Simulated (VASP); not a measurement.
Write the native input for VASP 6.6.1 that does the following.

* Task: single point
* Functional: PBEsol
* Potentials or basis: VASP PAW PBE potentials, release 64 (Co)
* Cutoff: 520 eV
* k mesh: 21 × 21 × 15
* Occupations: fermi-dirac, width 0.1 eV
* Spin: no spin polarisation
* Dipole correction: no
* Further INCAR settings: ALGO = Normal; EDIFF = 1e-06; NBANDS = 16

The structure of Co lies in POSCAR:

```
Co
1.0
   -2.7589277276      2.4019335274      1.1628799391
    2.4019335274     -2.7589277276      1.1628799391
    2.0148894965      2.0148894965     -1.8167154707
Co
2
Direct
    0.9889355944      0.0110644056      1.0000000000
    0.7610644056      0.2389355944      0.5000000000
```

These files were run (other wordings do the same):

INCAR

```
SYSTEM = Co
  ALGO = Normal
  EDIFF = 1E-6
  ENCUT = 520
  GGA = PS
  ISIF = 2
  ISMEAR = -1
  LASPH = .True.
  LCHARG = .False.
  LREAL = .False.
  LWAVE = .False.
  NBANDS = 16
  NELM = 80
  PREC = Accurate
  SIGMA = 0.1
```

KPOINTS

```
k-points
0
Gamma
  21 21 15
  0 0 0
```

Potentials or basis: VASP PAW PBE potentials, release 64 (Co).

Command:

```sh
$ cat potpaw_PBE.64/Co/POTCAR > POTCAR
$ mpirun -np 1 vasp_std > vasp.out
```

It gave:

```json
{
  "Pressure": "-1.0 GPa",
  "Largest force": "0.005 eV/Å",
  "Band gap on the k mesh": "zero (bands 9 and 10 overlap by 1.35 eV)"
}
```

Caveat: the PAW data sets were made with another functional, which shifts forces and pressure a little; the run has no spin polarisation.

Run time: 19 min on 1 thread of Oxide Virtual Turin-like Processor, on a shared host, peak memory 0.56 GiB.
